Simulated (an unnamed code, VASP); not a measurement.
**Two plane-wave programs on GeH**

File INCAR:

```
SYSTEM = GeH
PREC = Accurate ; ENCUT = 410
EDIFF = 1E-6 ; ISMEAR = -1
SIGMA = 0.02 ; LREAL = .False.
LASPH = .True. ; NELM = 120
ALGO = Normal ; ISIF = 2
LWAVE = .False. ; LCHARG = .False.
LDIPOL = .True. ; IDIPOL = 3
DIPOL = 0.5 0.5 0.319 ; GGA = PE
NBANDS = 23 ; GGA_COMPAT = .False.
NELMDL = -8
```

Contents of KPOINTS:

```
regular mesh
0
Gamma
  12 12 1
  0 0 0
```

POSCAR

```
GeH
1.0
    4.0318767884      0.0000000000      0.0000000000
   -2.0159383942      3.4743360435      0.0000000000
    0.0000000000      0.0000000000     31.3716000000
Ge H
2 2
Direct
    0.3331032405      0.6662064810      0.3303957960
    0.6668967595      0.3337935190      0.3071234890
    0.3330571538      0.6661143075      0.3793218898
    0.6669428462      0.3338856925      0.2581973952
```

Input for the unnamed code:

```yaml
crystal:
  lattice:
    - [4.0318767884, 0.0, 0.0]
    - [-2.0159383942, 3.4743360435, 0.0]
    - [0.0, 0.0, 31.3716]
  atoms:
    - { symbol: Ge, position: [0.3331032405, 0.666206481, 0.330395796] }
    - { symbol: Ge, position: [0.6668967595, 0.333793519, 0.307123489] }
    - { symbol: H, position: [0.3330571538, 0.6661143075, 0.3793218898] }
    - { symbol: H, position: [0.6669428462, 0.3338856925, 0.2581973952] }
  periodic: [true, true, false]
kpoints:
  mp_grid: { grid: [12, 12, 1] }
  band_path:
    path: [[0.0, 0.0, 0.0], [0.5, 0.0, 0.0], [0.3333333333, 0.3333333333, 0.0]]
    npoints: 1
hamiltonian:
  xc: pbe
scf:
  occupations: { method: fermi_dirac, width: 0.02 }
  n_extra_bands: 5
output:
  forces: true
  stress: true
  eigenvalues: true
```

Change from the starting cell: uniaxial_x strain +0.5%.

Alike in both runs: task single point; functional PBE; k mesh 12 × 12 × 1; occupations fermi-dirac, width 0.02 eV; no spin polarisation.

|  | VASP | unnamed code |
| --- | --- | --- |
| version | VASP 6.6.1 | unnamed code |
| potentials or method | VASP PAW PBE potentials, release 64 (Ge_d, H) | plane waves, PAW |
| plane-wave cutoff (eV) | 410 | 420 |
| valence electrons in the cell | 30 | 30 |

|  | VASP | unnamed code | unnamed code less VASP |
| --- | --- | --- | --- |
| gap on the k mesh at the Fermi level (eV) | 1.17 | 1.16 | -0.006 |
| rms of the force components (eV/Å) | 0.094 | 0.106 | +0.0116 |

Atom by atom the forces differ by 0.014 eV/Å (rms over components).

Cost of the runs:

|  | unnamed code | VASP |
| --- | --- | --- |
| wall time | 4.3 s | not given |
| run on | 4 threads | 1 core |
| processor | Intel Xeon Platinum 8581C (Emerald Rapids) | AMD EPYC 9755 |
| launch command | `dft run input.yaml --threads 4 --pin off --max-ram 5529MiB --backend cpu --events-out ev --progress --plain --runs-dir out` | `mpirun -np 1 vasp_std > vasp.out` |

Each time is that of a single run on a host shared with other jobs, which can slow it. A run may also have computed things that aren't shown. The unnamed code was a development build.
